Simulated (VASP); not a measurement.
# GaSi7O15 (a cell with a defect) in VASP: further runs, part 2 of 2

VASP 6.6.1.

### 5 Single point, PBE

Contents of INCAR:

```
  PREC = Accurate
  ENCUT = 520
  EDIFF = 1E-6
  ISMEAR = -1
  SIGMA = 0.01
  LREAL = False
  LASPH = True
  NELM = 120
  ALGO = Normal
  ISIF = 2
  LWAVE = False
  LCHARG = True
  GGA = PE
  LELF = True
  LVHAR = True
  NELECT = 130.0
  NBANDS = 82
  GGA_COMPAT = False
```

Contents of KPOINTS:

```
regular mesh
0
Gamma
  1 1 1
```

Contents of POSCAR:

```
GaSi7O15
1.0
    0.0000000000      5.0813926900      7.0944098900
    5.0813926900      0.0000000000      7.0944098900
    5.0813926900      5.0813926900      0.0000000000
Si Ga O
7 1 15
Direct
    0.2923014247      0.2028554741      0.4813085361
    0.7668758373      0.7074307170      0.9852892763
    0.0412425918      0.6447726055      0.1971452035
    0.6180231042      0.1187489574      0.6474510271
    0.3812044133      0.8621040700      0.3433542313
    0.9154742725      0.3329355512      0.8474798124
   -0.0191444222      0.0128129583      0.2643669579
    0.5299675153      0.4970176903      0.6914606203
    0.1510717490      0.1985244878      0.7118170824
    0.6207037971      0.7030233551      0.2191661481
    0.9563216254      0.8687773188      0.1952864783
    0.5143498401      0.1181643605      0.5030578502
    0.9894465083      0.6158201984      1.0342555803
    0.2285951862      0.8852677175      0.2431699668
    0.7763103233      0.3398628501      0.7489648272
   -0.1024210872      0.2277883854      0.0949312114
    0.3562797116      0.7622709675      0.5920140524
    0.3228625402      0.0875384720      0.3268778364
    0.8325280636      0.5675548403      0.8363279996
    0.4616043514      0.3315498485      0.7380187386
    0.8473095286      0.0554006474      0.4967912754
    0.1761811120      0.4542507449      0.3569798078
    0.6517998378      0.9442700504      0.8609519743
```

Started as:

```console
cat potpaw_PBE.64/Si/POTCAR potpaw_PBE.64/Ga_d/POTCAR potpaw_PBE.64/O/POTCAR > POTCAR
mpirun -np 1 vasp_gam > vasp.out
```

Wall time 61 s (1 thread of AMD EPYC 7R13 (Zen 3), shared host); peak memory 0.53 GiB.

It converged, with:

| Property | Result |
| --- | --- |
| Free energy | -175.0318 eV |
| Largest force | 0.862 eV/Å |

Forces in eV/Å, atoms in the order of the input:
```
Si  -0.054  0.052  0.180
Si   0.077 -0.233  0.020
Si   0.045 -0.148 -0.161
Si   0.156  0.038 -0.152
Si   0.011  0.123  0.031
Si   0.035  0.161 -0.027
Si   0.135  0.020 -0.003
Ga  -0.332  0.031 -0.264
O    0.156  0.059 -0.007
O   -0.002 -0.050  0.025
O    0.186  0.138  0.223
O   -0.106  0.006  0.025
O    0.031 -0.069 -0.038
O    0.130 -0.017 -0.104
O    0.094 -0.138  0.092
O   -0.023 -0.085  0.065
O    0.098 -0.004  0.258
O    0.043 -0.075 -0.003
O    0.074  0.163 -0.115
O   -0.684 -0.521  0.050
O    0.139 -0.060  0.058
O   -0.029  0.259 -0.020
O   -0.180  0.348 -0.134
```

Levels at points of the mesh, in eV from the Fermi level:
```
           k point  band 61  band 62  band 63  band 64  band 65  band 66  band 67  band 68  band 69  band 70
(0.00, 0.00, 0.00)    -0.82    -0.71    -0.66    -0.62    -0.25     3.48     4.82     5.43     6.31     7.20
```

Caveat: the k points lie up to 0.98 Å⁻¹ apart; the cell carries a net charge on a neutralising background, which shifts energy and pressure; the cell is charged against a uniform background, so pressure and absolute levels hang on convention.

### 6 Single point, PBE

Contents of INCAR:

```
  PREC = Accurate
  ENCUT = 520
  EDIFF = 1E-6
  ISMEAR = -1
  SIGMA = 0.01
  LREAL = F
  LASPH = T
  NELM = 120
  ALGO = Normal
  ISIF = 2
  LWAVE = F
  LCHARG = F
  GGA = PE
  NELECT = 130.0
  NBANDS = 82
  GGA_COMPAT = F
```

Contents of KPOINTS:

```
Automatic mesh
0
Gamma
  1 1 1
```

Contents of POSCAR:

```
GaSi7O15
1.0
    0.0000000000      5.0813926900      7.0944098900
    5.0813926900      0.0000000000      7.0944098900
    5.0813926900      5.0813926900      0.0000000000
Si Ga O
7 1 15
Direct
    0.2639998344      0.2191516966      0.4464170178
    0.7381160455      0.7333026013      0.9362711785
   -0.0170749975      0.6795792893      0.1970144463
    0.5871977158      0.1474694491      0.6028539824
    0.4235307055      0.8134027585      0.3495547928
    0.9522780421      0.2916863097      0.8821436546
    0.0121170373     -0.0164164788      0.3023534430
    0.6039235642      0.4199824565      0.7110521536
    0.1199758878      0.2021181321      0.6720691766
    0.5470468075      0.7478138141      0.1218542611
    0.9848004410      0.8308166716      0.2568201904
    0.4386581054      0.2310827291      0.4519678068
    0.8599238000      0.7713061655      1.0250974106
    0.2087215222      0.8327921646      0.4161666125
    0.7416691314      0.3221189943      0.9041810341
    0.0570878370      0.1186660339      0.0831225430
    0.5741075859      0.6421566466      0.5172678181
    0.3672355259      0.0380263697      0.3303238276
    0.9076264058      0.5085808835      0.8715574816
    0.4751566593      0.3115121527      0.7478334497
    0.7992749164      0.1307621272      0.4553653740
    0.1081357385      0.4413571806      0.2941551539
    0.6564010385      0.9140709490      0.7334264027
```

Potentials or basis: VASP PAW PBE potentials, release 64 (Si, Ga_d, O).

Started as:

```console
cat potpaw_PBE.64/Si/POTCAR potpaw_PBE.64/Ga_d/POTCAR potpaw_PBE.64/O/POTCAR > POTCAR
mpirun -np 1 vasp_gam > vasp.out
```

OUTCAR:

```text
PREC = Accurate
   ENCUT = 520
   EDIFF = 1E-6
   ISMEAR = -1
   LREAL = F
   LASPH = T
   NELM = 120
   ISIF = 2
   GGA = PE
   NELECT = 130.0

 ion  position               nearest neighbor table
   1  0.264  0.219  0.446-  18 1.61  12 1.61   9 1.61  22 1.67   4 3.05   5 3.11
   2  0.738  0.733  0.936-  23 1.61  19 1.61  10 1.61  13 1.69   5 3.05   3 3.09   6 3.10   4 3.12

   3  0.983  0.680  0.197-  11 1.56  22 1.56  13 1.57   2 3.09
   4  0.587  0.147  0.603-  20 1.62  12 1.63  23 1.63  21 1.65   8 2.89   1 3.05   7 3.07   2 3.12

   5  0.424  0.813  0.350-  17 1.62  18 1.63  10 1.63  14 1.64   7 2.96   2 3.05   1 3.11
   6  0.952  0.292  0.882-  15 1.62  16 1.63  19 1.63   9 1.63   7 3.06   2 3.10
   7  0.012  0.984  0.302-  16 1.61  14 1.62  21 1.62  11 1.67   5 2.96   6 3.06   4 3.07
   8  0.604  0.420  0.711-  15 1.77  17 1.78  20 1.78   4 2.89
   9  0.120  0.202  0.672-   1 1.61   6 1.63
  10  0.547  0.748  0.122-   2 1.61   5 1.63
  11  0.985  0.831  0.257-   3 1.56   7 1.67
  12  0.439  0.231  0.452-   1 1.61   4 1.63
  13  0.860  0.771  0.025-   3 1.57   2 1.69
  14  0.209  0.833  0.416-   7 1.62   5 1.64
[... 220 lines left out ...]
  band No.  band energies     occupation
      1     -20.1107      2.00000
      2     -19.3678      2.00000
      3     -19.3155      2.00000
      4     -19.2090      2.00000
      5     -18.7703      2.00000
      6     -18.6945      2.00000
[... 69 lines left out ...]
     76       8.7441      0.00000
     77       8.9327      0.00000
 [bands above 77 left out]

------------------------ aborting loop because EDIFF is reached ----------------------------------------

  FORCE on cell =-STRESS in cart. coord.  units (eV):
  Direction    XX          YY          ZZ          XY          YZ          ZX
  --------------------------------------------------------------------------------------
  -------------------------------------------------------------------------------------
  Total       -6.1075484     -4.4099600     -3.4340210      0.2447454      0.7850807     -0.1756525
  in kB      -26.7094970    -19.2856127    -15.0176418      1.0703191      3.4333108     -0.7681626
  external PRESSURE =     -20.3375838 kB  Pullay stress =       0.0000000 kB

 VOLUME and BASIS-vectors are now :
 -----------------------------------------------------------------------------
  energy-cutoff  :      520.00
  volume of cell :      366.36
      direct lattice vectors                 reciprocal lattice vectors
     0.000000000  5.081392690  7.094409890    -0.098398221  0.098398221  0.070478025
     5.081392690  0.000000000  7.094409890     0.098398221 -0.098398221  0.070478025
     5.081392690  5.081392690  0.000000000     0.098398221  0.098398221 -0.070478025

 POSITION                                       TOTAL-FORCE (eV/Angst)
 -----------------------------------------------------------------------------------
      3.38202      3.60991      3.42767        -0.023887     -0.059150      0.014524
      8.48376      8.50822     10.43885        -0.016393     -0.006744      0.035343
      4.45432      5.99574     11.79449         0.018414     -0.000125      0.018966
      3.81269      6.04712      5.21203        -0.042656     -0.029968     -0.021014
      5.90944      3.92835      8.77531        -0.005172     -0.030805      0.011198
      5.96469      9.32142      8.82519        -0.020587      0.046887      0.038205
[... 15 lines left out ...]
      3.73743      2.04420      3.89833        -0.012244      0.059301     -0.018203
      8.37158      7.06226     11.14157         0.020902     -0.010109      0.023103
 -----------------------------------------------------------------------------------
    total drift:                                0.001222      0.001235     -0.000805

  FREE ENERGIE OF THE ION-ELECTRON SYSTEM (eV)
  ---------------------------------------------------
  free  energy   TOTEN  =      -175.6270641447 eV

  energy  without entropy=     -175.6270641447  energy(sigma->0) =     -175.62706414
```

OSZICAR:

```text
N       E                     dE             d eps       ncg     rms          rms(c)
DAV:   1     0.161634350451E+04    0.16163E+04   -0.69049E+04   188   0.174E+03
DAV:   2     0.299838892220E+02   -0.15864E+04   -0.15031E+04   220   0.496E+02
DAV:   3    -0.188100745761E+03   -0.21808E+03   -0.21528E+03   176   0.178E+02
DAV:   4    -0.200081568097E+03   -0.11981E+02   -0.11880E+02   216   0.465E+01
DAV:   5    -0.200369338693E+03   -0.28777E+00   -0.28677E+00   200   0.681E+00    0.387E+01
DAV:   6    -0.175626433362E+03    0.24743E+02   -0.10123E+02   256   0.514E+01    0.166E+01
DAV:   7    -0.175721389818E+03   -0.94956E-01   -0.55364E+00   200   0.829E+00    0.741E+00
DAV:   8    -0.175625015551E+03    0.96374E-01   -0.59963E-01   224   0.387E+00    0.207E+00
DAV:   9    -0.175620764257E+03    0.42513E-02   -0.12638E-01   240   0.192E+00    0.554E-01
DAV:  10    -0.175625740920E+03   -0.49767E-02   -0.18440E-02   208   0.727E-01    0.297E-01
DAV:  11    -0.175626896951E+03   -0.11560E-02   -0.25823E-03   240   0.281E-01    0.789E-02
DAV:  12    -0.175627068414E+03   -0.17146E-03   -0.59492E-04   206   0.124E-01    0.401E-02
DAV:  13    -0.175627069756E+03   -0.13424E-05   -0.18639E-04   208   0.684E-02    0.285E-02
DAV:  14    -0.175627065337E+03    0.44191E-05   -0.33963E-05   238   0.347E-02    0.117E-02
DAV:  15    -0.175627064204E+03    0.11328E-05   -0.55945E-06   200   0.106E-02    0.644E-03
DAV:  16    -0.175627064145E+03    0.59288E-07   -0.14842E-06   134   0.691E-03
   1 F= -.17562706E+03 E0= -.17562706E+03  d E =-.133160E-11
```

Wall time 55 s (1 thread of AMD EPYC 7R13 (Zen 3), shared host); peak memory 0.49 GiB.

Results:

* Free energy: -175.6271 eV
* Largest force: 0.067 eV/Å

Forces on the atoms (eV/Å):
```
Si  -0.024 -0.059  0.015
Si  -0.016 -0.007  0.035
Si   0.018  0.000  0.019
Si  -0.043 -0.030 -0.021
Si  -0.005 -0.031  0.011
Si  -0.021  0.047  0.038
Si  -0.033 -0.001 -0.026
Ga   0.029  0.025 -0.001
O    0.014 -0.010  0.004
O    0.010  0.009 -0.002
O    0.039  0.015  0.038
O    0.013  0.027  0.001
O   -0.025 -0.049 -0.040
O    0.000  0.011  0.004
O    0.006 -0.029 -0.029
O   -0.002 -0.018  0.005
O   -0.007  0.034 -0.001
O   -0.008  0.007 -0.020
O   -0.010  0.008 -0.016
O    0.044  0.001 -0.011
O    0.012 -0.001 -0.010
O   -0.012  0.059 -0.018
O    0.021 -0.010  0.023
```

Caveat: the k points lie up to 0.98 Å⁻¹ apart; the cell carries a net charge on a neutralising background, which shifts energy and pressure; the cell is charged against a uniform background, so pressure and absolute levels hang on convention.
